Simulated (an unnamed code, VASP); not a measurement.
## BaTiO3 in VASP and in the unnamed code

```xyz
5
Lattice="2.8776 1.6614 2.3623 -2.8776 1.6614 2.3623 0.0000 -3.3228 2.3623" Properties=species:S:1:pos:R:3 pbc="T T T"
Ba    0.0000    0.0000   -0.0398
Ti    0.0000    0.0000    3.3931
O     0.0000    1.6154    2.4710
O    -1.3990   -0.8077    2.4710
O     1.3990   -0.8077    2.4710
```

Alike in both runs: functional r2SCAN; k mesh 8 × 8 × 8; occupations fermi-dirac, width 0.02 eV; no spin polarisation.

The unnamed code relaxed the structure, and its values are those at the end. VASP's run is a single point on that final structure, the one shown.

|  | VASP | unnamed code |
| --- | --- | --- |
| version | VASP 6.6.1 | unnamed code |
| potentials or method | VASP PAW PBE potentials, release 64 (Ba_sv, Ti_sv, O) | PAW plane waves |
| plane-wave cutoff (eV) | 520 | 500 |
| valence electrons in the cell | 40 | 40 |

The unnamed code gave:

| Item | Value |
| --- | --- |
| gap on the k mesh at the Fermi level (eV) | 3.09 |
| pressure (GPa) | -4.0 |
| rms of the force components (eV/Å) | 0.001 |

**Question.** What did VASP give for the same quantities?

**Answer.** gap on the k mesh at the Fermi level (eV): 3.06; pressure (GPa): -2.3; rms of the force components (eV/Å): 0.070.

VASP's potentials were made for PBE, not for r2SCAN. The unnamed code's warnings: stress scf threshold loose.

Spin-orbit coupling is off throughout.

Run times:

|  | VASP | unnamed code |
| --- | --- | --- |
| wall time | not given | 58 s |
| run on | 1 core | 2 threads |
| processor | AMD EPYC 9R45 (Zen 5) | Intel Xeon Platinum 8488C (Sapphire Rapids) |
| launch command | `mpirun -np 1 vasp_std > vasp.out` | `dft run input.yaml --threads 2 --pin off --max-ram 5632MiB --backend cpu --events-out ev --progress --plain --runs-dir out` |

Each run was timed once on a shared host, so it is rough. The unnamed code's time covers its whole relaxation, of 6 steps. The unnamed code was a development build. These times show the scale of the cost.
